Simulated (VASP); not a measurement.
A run of VASP 6.6.1:

The input INCAR:

```
PREC = Accurate ; ENCUT = 520
EDIFF = 1E-6 ; ISMEAR = -1
SIGMA = 0.1 ; LREAL = False
LASPH = True ; NELM = 60
ALGO = Normal ; ISIF = 2
LWAVE = False ; LCHARG = True
GGA = PS ; LELF = True
LVHAR = True ; NBANDS = 16
```

Contents of KPOINTS:

```
regular mesh
0
Gamma
  12 12 12
```

The input POSCAR:

```
InSb
1.0
    0.0000000000      2.9563748917      2.9563748917
    2.9563748917      0.0000000000      2.9563748917
    2.9563748917      2.9563748917      0.0000000000
In Sb
1 1
Direct
    0.0000000000      0.0000000000      0.0000000000
    0.5000000000      0.5000000000      0.5000000000
```

Potentials or basis: VASP PAW PBE potentials, release 64 (In_d, Sb).

Command:

```sh
$ cat potpaw_PBE.64/In_d/POTCAR potpaw_PBE.64/Sb/POTCAR > POTCAR
$ mpirun -np 1 vasp_std > vasp.out
```

Hardware: 1 thread of AMD EPYC 9R45 96-Core Processor (Zen 5) (shared host).

**Question.** How long does it take, and how much memory?

**Answer.** It took 26 s on 1 thread of AMD EPYC 9R45 96-Core Processor (Zen 5), on a shared host, peak memory 0.18 GiB. Counts: scf iterations 10, k points 72.
